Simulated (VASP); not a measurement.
# CsCl (Fm-3m) in VASP: notebook

The runs below take CsCl through single point, with LDA, PBE, revPBE.

All numbers are computed with VASP 6.6.1; they aren't measurements. Logs are shortened: lines on timing, memory, paths and dates and some standing lists are left out, and cuts for length are marked.

### 1 The cell of the first run

The structure is cubic, space group Fm-3m (No. 225). Conventional cell: a = 7.013 Å, b = 7.013 Å, c = 7.013 Å, α = 90.00°, β = 90.00°, γ = 90.00°. Cs (site symmetry m-3m) has 6 Cl at 3.51 Å within 4.6 Å. Cl (site symmetry m-3m) has 6 Cs at 3.51 Å within 4.6 Å.

### 2 Single point, LDA

INCAR reads:

```
SYSTEM = CsCl
ALGO = Normal
EDIFF = 1E-6
ENCUT = 500
GGA = CA
GGA_COMPAT = .FALSE.
ISIF = 2
ISMEAR = 0
LASPH = .TRUE.
LCHARG = .FALSE.
LREAL = .FALSE.
LWAVE = .FALSE.
NBANDS = 15
NELM = 120
PREC = Accurate
SIGMA = 0.1
```

KPOINTS reads:

```
k-points
0
G
  2 2 2
  0 0 0
```

POSCAR reads:

```
CsCl
1.0
    0.0000000000      3.5065508129      3.5065508129
    3.5065508129      0.0000000000      3.5065508129
    3.5065508129      3.5065508129      0.0000000000
Cs Cl
1 1
Direct
    0.0000000000      0.0000000000      0.0000000000
    0.5000000000      0.5000000000      0.5000000000
```

Potentials or basis: VASP PAW LDA potentials, release 64 (Cs_sv, Cl).

Run with:

```bash
$ cat potpaw_LDA.64/Cs_sv/POTCAR potpaw_LDA.64/Cl/POTCAR > POTCAR
$ mpirun -np 1 vasp_std > vasp.out
```

OUTCAR:

```text
SYSTEM = CsCl
   EDIFF = 1E-6
   ENCUT = 500
   GGA = CA
   ISIF = 2
   ISMEAR = 0
   LASPH = .TRUE.
   LREAL = .FALSE.
   NELM = 120
   PREC = Accurate

 ion  position               nearest neighbor table
   1  0.000  0.000  0.000-
   2  0.500  0.500  0.500-

  LATTYP: Found a face centered cubic cell.
 ALAT       =     7.0131016258

  Lattice vectors:

 A1 = (   0.0000000000,   3.5065508129,   3.5065508129)
 A2 = (   3.5065508129,   0.0000000000,   3.5065508129)
 A3 = (   3.5065508129,   3.5065508129,   0.0000000000)

Analysis of symmetry for initial positions (statically):
=====================================================================
 Subroutine PRICEL returns:
 Original cell was already a primitive cell.

 Routine SETGRP: Setting up the symmetry group for a
 face centered cubic supercell.

 Subroutine GETGRP returns: Found 48 space group operations
 (whereof 48 operations were pure point group operations)
 out of a pool of 48 trial point group operations.

The static configuration has the point symmetry O_h .

Analysis of symmetry for dynamics (positions and initial velocities):
=====================================================================
 Subroutine PRICEL returns:
 Original cell was already a primitive cell.

 Routine SETGRP: Setting up the symmetry group for a
 face centered cubic supercell.

 Subroutine GETGRP returns: Found 48 space group operations
 (whereof 48 operations were pure point group operations)
 out of a pool of 48 trial point group operations.

The dynamic configuration has the point symmetry O_h .

 Subroutine INISYM returns: Found 48 space group operations
 (whereof 48 operations are pure point group operations),
 and found     1 'primitive' translations

----------------------------------------------------------------------------------------

                                     Primitive cell

  volume of cell :      86.2324

  direct lattice vectors                    reciprocal lattice vectors
     0.000000000  3.506550813  3.506550813    -0.142590262  0.142590262  0.142590262
     3.506550813  0.000000000  3.506550813     0.142590262 -0.142590262  0.142590262
     3.506550813  3.506550813  0.000000000     0.142590262  0.142590262 -0.142590262

  length of vectors
     4.959011717  4.959011717  4.959011717     0.246973579  0.246973579  0.246973579

  position of ions in fractional coordinates (direct lattice)
     0.000000000  0.000000000  0.000000000
     0.500000000  0.500000000  0.500000000

  ion indices of the primitive-cell ions
   primitive index   ion index
                 1           1
                 2           2

----------------------------------------------------------------------------------------

 KPOINTS: k-points

Automatic generation of k-mesh.
 Grid dimensions read from file:
 generate k-points for:    2    2    2

 Generating k-lattice:

  Cartesian coordinates                     Fractional coordinates (reciprocal lattice)
    -0.071295131  0.071295131  0.071295131     0.500000000  0.000000000  0.000000000
     0.071295131 -0.071295131  0.071295131     0.000000000  0.500000000  0.000000000
     0.071295131  0.071295131 -0.071295131     0.000000000  0.000000000  0.500000000

  Length of vectors
     0.123486789  0.123486789  0.123486789

  Shift w.r.t. Gamma in fractional coordinates (k-lattice)
     0.000000000  0.000000000  0.000000000

 Subroutine IBZKPT returns following result:
 ===========================================

 Found      3 irreducible k-points:

 Following reciprocal coordinates:
            Coordinates               Weight
  0.000000  0.000000  0.000000      1.000000
  0.500000  0.000000  0.000000      4.000000
  0.500000  0.500000  0.000000      3.000000
   k-points           NKPTS =      3   k-points in BZ     NKDIM =      3   number of bands    NBANDS=     15
   number of dos      NEDOS =    301   number of ions     NIONS =      2
   total plane-waves  NPLWV =  46656
   dimension x,y,z NGX =    36 NGY =   36 NGZ =   36
   dimension x,y,z NGXF=    72 NGYF=   72 NGZF=   72
   ions per type =               1   1
   NGX,Y,Z   is equivalent  to a cutoff of  12.07, 12.07, 12.07 a.u.
   NGXF,Y,Z  is equivalent  to a cutoff of  24.14, 24.14, 24.14 a.u.
 SYSTEM =  CsCl
   PREC   = accura    normal or accurate (medium, high low for compatibility)
   ISTART =      0    job   : 0-new  1-cont  2-samecut
   ICHARG =      2    charge: 1-file 2-atom 10-const
   ISPIN  =      1    spin polarized calculation?
   LNONCOLLINEAR =      F non collinear calculations
   LSORBIT =      F    spin-orbit coupling
   LASPH  =      T    aspherical Exc in radial PAW
   ENCUT  =  500.0 eV  36.75 Ry    6.06 a.u.   9.04  9.04  9.04*2*pi/ulx,y,z
   NELM   =    120;   NELMIN=  2; NELMDL= -5     # of ELM steps
   EDIFF  = 0.1E-05   stopping-criterion for ELM
   LREAL  =      F    real-space projection
   EDIFFG = 0.1E-04   stopping-criterion for IOM
   NSW    =      0    number of steps for IOM
   IBRION =     -1    ionic relax: 0-MD 1-quasi-New 2-CG
   NFREE  =      0    steps in history (QN), initial steepest desc. (CG)
   ISIF   =      2    stress and relaxation
   ISYM   =      2    0-nonsym 1-usesym 2-fastsym
   POTIM  = 0.5000    time-step for ionic-motion
   TEBEG  =    0.0;   TEEND  =   0.0 temperature during run
   PSTRESS=    0.0 pullay stress
   NELECT =      16.0000    total number of electrons
   NUPDOWN=      -1.0000    fix difference up-down
   EMIN   =  10.00;   EMAX   =-10.00  energy-range for DOS
   EFERMI =   0.00;   METHOD = LEGACY
   ISMEAR =     0;   SIGMA  =   0.10  broadening in eV -4-tet -1-fermi 0-gaus
   EFERMI_NEDOS =   21; number of points for ismear=-14 and -15
   IALGO  =     38    algorithm
   IMIX   =      4    mixing-type and parameters
     AMIX     =   0.40;   BMIX     =  1.00
     AMIX_MAG =   1.60;   BMIX_MAG =  1.00
  volume/ion in A,a.u.               =      43.12       290.96
  Fermi-wavevector in a.u.,A,eV,Ry     =   0.933737  1.764508 11.862447  0.871865
  Thomas-Fermi vector in A             =   2.060470
   LORBIT       =      0    0 simple, 1 ext, 2 COOP (PROOUT), +10 PAW based schemes
   GGA     = CA    functional components
   LHFCALC =     F    Hartree Fock is set to
   AEXX    =    0.0000 exact exchange contribution
   IVDW    =     0    specifies the selected vdW correction
   LEPSILON=     F    determine dielectric tensor
   LRPA    =     F    only Hartree local field effects (RPA)
 non-spin polarized calculation
 Gauss-broadening in eV      SIGMA  =   0.10
  energy-cutoff  :      500.00
  volume of cell :       86.23
 maximum number of plane-waves:      2200
   NGX = 19   NGY = 19   NGZ = 19

 number of electron      16.0000000 magnetization

 Free energy of the ion-electron system (eV)
  ---------------------------------------------------
  ext. energy  EPLUGINS =         0.00000000
  ---------------------------------------------------
  free energy    TOTEN  =        -7.17464369 eV

  energy without entropy =       -7.17464369  energy(sigma->0) =       -7.17464369

 E-fermi :  -1.2489     XC(G=0):  -7.6213

 val. band max:       -1.7400171760   @ k =   0.5000   0.5000   0.0000
 cond. band min:       2.7230416405   @ k =   0.0000   0.0000   0.0000
 fundamental gap:      4.4630588164
 Fermi energy:        -1.2488807794

 k-point     1 :       0.0000    0.0000    0.0000
  band No.  band energies     occupation
      1     -20.6744      2.00000
      2     -13.5136      2.00000
      3      -7.3881      2.00000
      4      -7.3881      2.00000
      5      -7.3881      2.00000
      6      -1.7573      2.00000
      7      -1.7573      2.00000
      8      -1.7573      2.00000
      9       2.7230      0.00000
     10       5.0251      0.00000
     11       5.0251      0.00000
     12       5.0251      0.00000
     13       5.9892      0.00000
     14       5.9892      0.00000
     15       8.5682      0.00000

 k-point     2 :       0.5000    0.0000    0.0000
  band No.  band energies     occupation
      1     -20.6398      2.00000
      2     -13.5745      2.00000
      3      -7.5114      2.00000
      4      -7.4021      2.00000
      5      -7.4021      2.00000
      6      -2.4398      2.00000
      7      -2.1230      2.00000
      8      -2.1230      2.00000
      9       4.8818      0.00000
     10       5.6320      0.00000
     11       6.7549      0.00000
     12       6.7549      0.00000
     13       8.6642      0.00000
     14       8.6642      0.00000
     15       8.8524      0.00000

 k-point     3 :       0.5000    0.5000    0.0000
  band No.  band energies     occupation
      1     -20.6314      2.00000
      2     -13.5167      2.00000
      3      -7.8275      2.00000
      4      -7.5623      2.00000
      5      -7.5623      2.00000
      6      -1.7594      2.00000
      7      -1.7400      2.00000
      8      -1.7400      2.00000
      9       3.4325      0.00000
     10       5.2850      0.00000
     11       6.9899      0.00000
     12       7.0373      0.00000
     13       7.7625      0.00000
     14       8.3550      0.00000
     15       8.3550      0.00000

------------------------ aborting loop because EDIFF is reached ----------------------------------------

  FORCE on cell =-STRESS in cart. coord.  units (eV):
  Direction    XX          YY          ZZ          XY          YZ          ZX
  --------------------------------------------------------------------------------------
  -------------------------------------------------------------------------------------
  Total       -0.8474757     -0.8474757     -0.8474757     -0.0000000     -0.0000000     -0.0000000
  in kB      -15.7458974    -15.7458974    -15.7458974     -0.0000000     -0.0000000     -0.0000000
  external PRESSURE =     -15.7458974 kB  Pullay stress =       0.0000000 kB

 VOLUME and BASIS-vectors are now :
 -----------------------------------------------------------------------------
  energy-cutoff  :      500.00
  volume of cell :       86.23
      direct lattice vectors                 reciprocal lattice vectors
     0.000000000  3.506550813  3.506550813    -0.142590262  0.142590262  0.142590262
     3.506550813  0.000000000  3.506550813     0.142590262 -0.142590262  0.142590262
     3.506550813  3.506550813  0.000000000     0.142590262  0.142590262 -0.142590262

 POSITION                                       TOTAL-FORCE (eV/Angst)
 -----------------------------------------------------------------------------------
      0.00000      0.00000      0.00000        -0.000000     -0.000000     -0.000000
      3.50655      3.50655      3.50655         0.000000      0.000000      0.000000
 -----------------------------------------------------------------------------------
    total drift:                                0.000000      0.000000      0.000000

  FREE ENERGIE OF THE ION-ELECTRON SYSTEM (eV)
  ---------------------------------------------------
  free  energy   TOTEN  =        -7.1746436908 eV

  energy  without entropy=       -7.1746436907  energy(sigma->0) =       -7.17464369
```

Wall time 4.3 s (1 thread of Intel Xeon 6975P-C (Granite Rapids), shared host); peak memory 0.16 GiB.

Results:

```yaml
Free_energy: -7.1746 eV
Pressure: -1.6 GPa
Band_gap_on_the_k_mesh: 4.46 eV, indirect (least direct gap 4.48 eV)
```

Caveat: the k points lie up to 0.78 Å⁻¹ apart; spin-orbit coupling is left out, which moves the levels of the heavy elements. A k mesh can miss the band edges.

### 3 Single point, PBE

INCAR reads:

```
ALGO = Normal ; EDIFF = 1E-6
ENCUT = 500 ; GGA = PE
GGA_COMPAT = False ; ISIF = 2
ISMEAR = 1 ; LASPH = True
LCHARG = False ; LREAL = False
LWAVE = False ; NBANDS = 15
NELM = 120 ; PREC = Accurate
SIGMA = 0.13605693122994
```

KPOINTS reads:

```
k-points
0
Gamma
  2 2 2
```

POSCAR is that of step 2.

Potentials or basis: VASP PAW PBE potentials, release 64 (Cs_sv, Cl).

Run with:

```bash
$ cat potpaw_PBE.64/Cs_sv/POTCAR potpaw_PBE.64/Cl/POTCAR > POTCAR
$ mpirun -np 1 vasp_std > vasp.out
```

It took 5.4 s on 1 thread of Intel Xeon 6975P-C (Granite Rapids), shared host; peak memory 0.19 GiB.

Results (log left out):

```yaml
Free_energy: -6.6022 eV
Pressure: 0.5 GPa
Band_gap_on_the_k_mesh: 4.89 eV, indirect (least direct gap 4.91 eV)
```

Levels at points of the mesh, in eV from the valence-band top:
| k point | band 6 | band 7 | band 8 | band 9 | band 10 | band 11 |
| --- | --- | --- | --- | --- | --- | --- |
| (0.00, 0.00, 0.00) | -0.02 | -0.02 | -0.02 | 4.89 | 7.01 | 7.01 |
| (0.50, 0.00, 0.00) | -0.64 | -0.36 | -0.36 | 6.92 | 7.78 | 8.68 |
| (0.50, 0.50, 0.00) | -0.02 | 0.00 | 0.00 | 5.49 | 7.32 | 8.91 |

Caveat: the k points lie up to 0.78 Å⁻¹ apart; spin-orbit coupling is left out, which moves the levels of the heavy elements. A k mesh can miss the band edges.

### 4 Single point, revPBE

INCAR reads:

```
SYSTEM = CsCl
PREC = Accurate
ENCUT = 500
EDIFF = 1E-6
ISMEAR = -1
SIGMA = 0.008617333262145177
LREAL = .False.
LASPH = .True.
NELM = 120
ALGO = Normal
ISIF = 2
LWAVE = .False.
LCHARG = .False.
GGA = RE
NBANDS = 15
GGA_COMPAT = .False.
```

KPOINTS reads:

```
Automatic mesh
0
Gamma
  3 3 3
  0 0 0
```

POSCAR is that of step 3.

Run with:

```bash
$ cat potpaw_PBE.64/Cs_sv/POTCAR potpaw_PBE.64/Cl/POTCAR > POTCAR
$ mpirun -np 1 vasp_std > vasp.out
```

Wall time 5.4 s (1 thread of Intel Xeon 6975P-C (Granite Rapids), shared host); peak memory 0.19 GiB.

The run converged. Its results:

```
Free energy            : -6.2961 eV
Pressure               : 1.3 GPa
Band gap on the k mesh : 5.22 eV, indirect (the least direct gap lies 0.9 meV higher)
```

Levels at points of the mesh, in eV from the valence-band top:
| k point | band 4 | band 5 | band 6 | band 7 | band 8 | band 9 | band 10 | band 11 | band 12 | band 13 |
| --- | --- | --- | --- | --- | --- | --- | --- | --- | --- | --- |
| (0.00, 0.00, 0.00) | -5.71 | -5.71 | 0.00 | 0.00 | 0.00 | 5.22 | 7.19 | 7.19 | 7.19 | 8.03 |

Caveat: the k points lie up to 0.52 Å⁻¹ apart; the PAW data sets were made with another functional, which shifts forces and pressure a little; spin-orbit coupling is left out, which moves the levels of the heavy elements.

### 5 Single point, PBE

INCAR reads:

```
SYSTEM = CsCl
  ALGO = Normal
  EDIFF = 1E-6
  ENCUT = 500
  GGA = PE
  GGA_COMPAT = .FALSE.
  ISIF = 2
  ISMEAR = 0
  LASPH = .TRUE.
  LCHARG = .FALSE.
  LREAL = .FALSE.
  LWAVE = .FALSE.
  NBANDS = 15
  NELM = 120
  PREC = Accurate
  SIGMA = 0.1
```

KPOINTS reads:

```
k-points
0
G
  3 3 3
  0 0 0
```

POSCAR is that of step 4.

Run with:

```bash
$ cat potpaw_PBE.64/Cs_sv/POTCAR potpaw_PBE.64/Cl/POTCAR > POTCAR
$ mpirun -np 1 vasp_std > vasp.out
```

Wall time 5.9 s (1 thread of Intel Xeon 6975P-C (Granite Rapids), shared host); peak memory 0.19 GiB.

The run converged. Its results:

```
Free energy            : -6.6330 eV
Pressure               : 0.4 GPa
Band gap on the k mesh : 4.92 eV, indirect (the least direct gap lies 0.4 meV higher)
```

Levels at points of the mesh, in eV from the valence-band top:
```tsv
k point	band 6	band 7	band 8	band 9	band 10	band 11
(0.00, 0.00, 0.00)	0.00	0.00	0.00	4.92	7.04	7.04
```

Caveat: the k points lie up to 0.52 Å⁻¹ apart; spin-orbit coupling is left out, which moves the levels of the heavy elements.

### 6 Summary

```tsv
level	potentials or basis	k mesh	smearing	gap on the mesh (eV)	pressure (GPa)
LDA	VASP PAW LDA potentials, release 64 (Cs_sv, Cl)	2 × 2 × 2	gaussian 0.1 eV	4.46	-1.6
PBE	VASP PAW PBE potentials, release 64 (Cs_sv, Cl)	2 × 2 × 2	methfessel-paxton 0.136057 eV	4.89	0.5
revPBE	VASP PAW PBE potentials, release 64 (Cs_sv, Cl)	3 × 3 × 3	fermi-dirac 0.00861733 eV	5.22	1.3
PBE	VASP PAW PBE potentials, release 64 (Cs_sv, Cl)	3 × 3 × 3	gaussian 0.1 eV	4.92	0.4
```

Alike in all rows: task single point; no spin polarisation; cell as given; cutoff (eV) 500.

Caveats: all runs use coarse meshes; spin-orbit coupling is left out, which moves the levels of the heavy elements; the PAW data sets were made with another functional, which shifts forces and pressure a little (some runs).

Total energies depend on the potentials used, so only differences within one code and one set of settings carry meaning.
